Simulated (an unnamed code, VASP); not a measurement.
One calculation of C, two programs

```xyz
2
Lattice="0.0000 2.1270 3.3480 1.2280 0.0000 3.3480 1.2280 2.1270 0.0000" Properties=species:S:1:pos:R:3 pbc="T T T"
C     1.6523    1.1333    2.7480
C     1.2280    3.5450    3.3480
```

Alike in both runs: task single point; functional r2SCAN; k mesh 14 × 14 × 14; occupations gaussian, width 0.05 eV; no spin polarisation.

|  | VASP | unnamed code |
| --- | --- | --- |
| version | VASP 6.6.1 | unnamed code |
| potentials or method | VASP PAW PBE potentials, release 64 (C) | scalar-relativistic, plane waves, PAW |
| plane-wave cutoff (eV) | 520 | 500 |
| valence electrons in the cell | 8 | 8 |

The unnamed code gave:

```
gap on the k mesh at the Fermi level (eV) : none
rms of the force components (eV/Å)        : 21.231
```

Q: Estimate VASP's values.

A: gap on the k mesh at the Fermi level (eV): none; rms of the force components (eV/Å): 21.842.

VASP's potentials were made for PBE, not for r2SCAN. Atom by atom the forces differ by 0.624 eV/Å (rms over components). A gap of «none» marks a metal or a gap that the smearing closes.

Run times:

|  | VASP | unnamed code |
| --- | --- | --- |
| wall time | not given | 96 s |
| run on | 1 core | 1 thread |
| processor | Intel Xeon 6975P-C (Granite Rapids) | Intel Xeon at 2.5 GHz (Skylake/Cascade Lake) |
| launch command | `mpirun -np 1 vasp_std > vasp.out` | `dft run input.yaml --threads 1 --pin off --max-ram 2560MiB --backend cpu --events-out ev --progress --plain --runs-dir out` |

Each time is that of a single run on a shared host, so it is rough. A time includes anything else that the run computed. The unnamed code was a development build.
